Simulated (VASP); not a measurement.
Input of a VASP 6.6.1 run:

File INCAR:

```
SYSTEM = SrTiO3
  PREC = Accurate
  ENCUT = 520
  EDIFF = 1E-6
  ISMEAR = 0
  SIGMA = 0.02
  LREAL = .FALSE.
  LASPH = .TRUE.
  NELM = 100
  ALGO = Normal
  ISIF = 2
  LWAVE = .FALSE.
  LCHARG = .TRUE.
  GGA = PE
  LELF = .TRUE.
  LVHAR = .TRUE.
  ISYM = 0
  NBANDS = 28
```

Contents of KPOINTS:

```
Automatic mesh
0
G
  7 5 9
  0 0 0
```

The input POSCAR:

```
SrTiO3
1.0
    3.8677060746      0.0000000000      0.0000000000
    0.0000000000      5.4697623860      0.0000158227
    0.0000000000     -2.7348729692      2.8151361352
Sr Ti O
1 1 3
Direct
    0.0000000000      0.0000000000      0.0000000000
    0.5000000000      0.5000000000      0.0000000000
    0.5000000000      0.0000000000      0.5000000000
    0.5000000000      0.5000000000      0.5000000000
    0.0000000000      0.5000000000      0.0000000000
```

Potentials or basis: VASP PAW PBE potentials, release 64 (Sr_sv, Ti_sv, O).

The run is started by

```sh
$ cat potpaw_PBE.64/Sr_sv/POTCAR potpaw_PBE.64/Ti_sv/POTCAR potpaw_PBE.64/O/POTCAR > POTCAR
$ mpirun -np 1 vasp_std > vasp.out
```

Question: Predict the pressure.

Answer: 5.1 GPa.

Question: Predict the band gap on the k mesh.

Answer: 1.87 eV (least direct gap 2.09 eV).

Stress tensor (GPa, compression positive):
```
7.49 0.00 0.00
0.00 7.20 0.00
0.00 0.00 0.58
```

Caveat: the stress differs along the axes, from 1 to 7 GPa. A k mesh can miss the band edges.

Run time: the PBE single point behind this (5 atoms in its input) took 3.4 min on one MPI rank of virtual AMD Turin. The host was shared with other jobs.
